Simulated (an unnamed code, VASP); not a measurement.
One calculation of LaH, two programs

The input INCAR:

```
PREC = Accurate
ENCUT = 600
EDIFF = 1E-6
ISMEAR = 0
SIGMA = 0.2
LREAL = False
LASPH = True
NELM = 80
ALGO = Normal
ISIF = 3
LWAVE = False
LCHARG = False
GGA = PE
IBRION = 2
NSW = 36
EDIFFG = -0.08
```

KPOINTS

```
Automatic mesh
0
Gamma
  7 7 7
```

POSCAR

```
LaH
1.0
   -1.9360698900      1.9360698900      2.5108178400
    1.9360698900     -1.9360698900      2.5108178400
    1.9360698900      1.9360698900     -2.5108178400
La H
1 1
Direct
    0.0000000000      0.0000000000      0.0000000000
    0.5000000000      0.5000000000      0.0000000000
```

Input for the unnamed code:

```yaml
crystal:
  lattice:
    - [-1.93606989, 1.93606989, 2.51081784]
    - [1.93606989, -1.93606989, 2.51081784]
    - [1.93606989, 1.93606989, -2.51081784]
  atoms:
    - { symbol: La, position: [0.0, 0.0, 0.0] }
    - { symbol: H, position: [0.5, 0.5, 0.0] }
basis:
  ecutwfc: 420
kpoints:
  mp_grid: { grid: [7, 7, 7] }
hamiltonian:
  xc: pbe
scf:
  occupations: { method: gaussian, width: 0.2 }
  lower_state_search: "off"
output:
  forces: true
  stress: true
  eigenvalues: true
relax:
  adjacent_minimum: "off"
  f_tol: 0.08
  max_steps: 16
  cell: { stress_tol: 0.8 }
```

Alike in both runs: task relaxation of cell and atoms; functional PBE; k mesh 7 × 7 × 7; occupations gaussian, width 0.2 eV; no spin polarisation.

```csv
,VASP,unnamed code
version,VASP 6.6.1,unnamed code
potentials or method,"VASP PAW PBE potentials, release 64 (La, H)","scalar-relativistic, plane waves, PAW"
plane-wave cutoff (eV),600,420
valence electrons in the cell,12,12
```

VASP gave:

* gap on the k mesh at the Fermi level, each at its own relaxed structure (eV): none
* relaxed volume (Å³/atom): 18.29
* relaxed length of the cell vector where the two differ most in proportion (Å): 3.725

Which values does the unnamed code return?

gap on the k mesh at the Fermi level, each at its own relaxed structure (eV): none; relaxed volume (Å³/atom): 18.31; relaxed length of the cell vector where the two differ most in proportion (Å): 3.727.

A gap of «none» marks a metal or a gap that the smearing closes.

Neither program's run includes spin-orbit coupling.

Wall times: PBE cell relaxation in the unnamed code, 7.3 s on one thread of Arm Neoverse V1. Each time covers all that its run computed. The hosts were shared, and the unnamed code was a development build.
